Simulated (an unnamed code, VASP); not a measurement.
# One calculation of Si2F3, two programs

```xyz
5
Lattice="2.4275 1.4015 3.6570 -2.4275 1.4015 3.6570 0.0000 -2.8030 3.6570" Properties=species:S:1:pos:R:3 pbc="T T T"
Si    0.0000    0.0000    7.9086
Si    0.0000    0.0000    3.0624
F     1.2137    0.7007    1.8285
F    -1.2137    0.7007    1.8285
F     0.0000   -1.4015    1.8285
```

Alike in both runs: functional PBE; k mesh 12 × 12 × 12; occupations gaussian, width 0.1 eV; no spin polarisation.

The unnamed code relaxed the structure, and its values are those at the end. VASP's run is a single point on that final structure, the one shown.

|  | VASP | unnamed code |
| --- | --- | --- |
| version | VASP 6.6.1 | unnamed code |
| potentials or method | VASP PAW PBE potentials, release 64 (Si, F) | scalar-relativistic, plane waves, PAW |
| plane-wave cutoff (eV) | 520 | 420 |
| valence electrons in the cell | 29 | 29 |

|  | VASP | unnamed code | unnamed code less VASP |
| --- | --- | --- | --- |
| gap on the k mesh at the Fermi level (eV) | none | none | - |
| pressure (GPa) | 0.0 | 0.0 | +0.06 |
| rms of the force components (eV/Å) | 0.017 | 0.002 | -0.0154 |

A gap of «none» marks a metal or a gap that the smearing closes. With one functional, cell and mesh, what is left measures potentials, basis and numerics.

How long it took:

|  | unnamed code | VASP |
| --- | --- | --- |
| wall time | 43 s | not given |
| run on | 1 thread | 1 core |
| processor | Intel Xeon 6975P-C (Granite Rapids) | Intel Xeon Platinum 8488C (Sapphire Rapids) |
| launch command | `dft run input.yaml --threads 1 --pin off --max-ram 2560MiB --backend cpu --events-out ev --progress --plain --runs-dir out` | `mpirun -np 1 vasp_std > vasp.out` |

Each run was timed once on a shared host, so it is rough. The unnamed code's time covers its whole relaxation, of 6 steps. The unnamed code was a development build.
